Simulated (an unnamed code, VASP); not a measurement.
**AlAs in VASP and in the unnamed code**

```
Al As
1.0
     4.05010    0.00000    0.00000
     0.00000    5.72771    0.00000
     0.00000    0.00000    4.05010
Al As
2 2
Direct
  0.00000 0.00000 0.00000
  0.50000 0.50000 0.50000
  0.50000 0.25000 0.00000
  0.00000 0.75000 0.50000
```

Alike in both runs: task single point; functional PBE; k mesh 6 × 4 × 6; occupations gaussian, width 0.02 eV; non-collinear spin, spin-orbit coupling.

```csv
,VASP,unnamed code
version,VASP 6.6.1,unnamed code
potentials or method,"VASP PAW PBE potentials, release 64 (Al, As)","plane waves, PAW"
plane-wave cutoff (eV),500,420
valence electrons in the cell,16,36
```

The unnamed code gave:

| Property | Result |
| --- | --- |
| pressure (GPa) | 0.0 |

Problem. Estimate VASP's values.

Solution. Pressure (GPa): 0.2.

VASP's potentials hold 16 valence electrons a cell and the unnamed code's 36, so a difference there can come from the potentials and not from the codes.

How long it took:

|  | VASP | unnamed code |
| --- | --- | --- |
| wall time | not given | 26 s |
| run on | 1 core | 4 threads |
| processor | virtual AMD Turin | Arm Neoverse V2 |
| launch command | `mpirun -np 1 vasp_ncl > vasp.out` | `dft run input.yaml --threads 4 --pin off --max-ram 12288MiB --backend cpu --events-out ev --progress --plain --runs-dir out` |

Each run was timed once on a host shared with other jobs, which can slow it. A time includes anything else that the run computed. The unnamed code was a development build.
